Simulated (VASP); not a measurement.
Runs of VASP 6.6.1 on Ir. The structure is that of space group Fm-3m (No. 225), or close to it. The cells are those of the table. 

```csv
task,cell,cutoff (eV),gap on the mesh (eV),pressure (GPa)
single point,"a = 2.742, b = 2.742, c = 2.769 Å, angles 59.7, 59.7, 60.7°, 1 atom",500,none,-15.3
electric field gradients,"a = 2.701, b = 2.701, c = 2.715 Å, angles 59.8, 59.8, 60.3°, 1 atom",400,none,2.3
electric field gradients,"a = 2.729 Å, angles 59.3°, 1 atom",400,none,-1.5
electric field gradients,"a = 2.701, b = 2.701, c = 2.688 Å, angles 60.2, 60.2, 59.7°, 1 atom",400,none,(a)
```

Alike in all rows: level PBEsol; potentials or basis VASP PAW PBE potentials, release 64 (Ir); no spin polarisation; k mesh 18 × 18 × 18; smearing fermi-dirac 0.05 eV.

Q: Estimate the missing entries.

A: (a) 6.4.

Caveats: the PAW data sets were made with another functional, which shifts forces and pressure a little; spin-orbit coupling is left out, which moves the levels of the heavy elements; the stress differs along the axes, from -18 to -11 GPa (at least some runs); the cell stands under pressure (at least some runs).

A k mesh can miss the band edges, and the runs leave out spin-orbit coupling on Ir.

A gap of «none» marks levels without a gap at the run's occupations.

Run times: 4 timed runs behind this took 42 to 47 s of wall time each, on one MPI rank of Intel Xeon 8481C. Among them: PBEsol single point, 47 s. Launch command: `mpirun -np 1 vasp_std > vasp.out`. The hosts were shared with other jobs, which can slow a run.
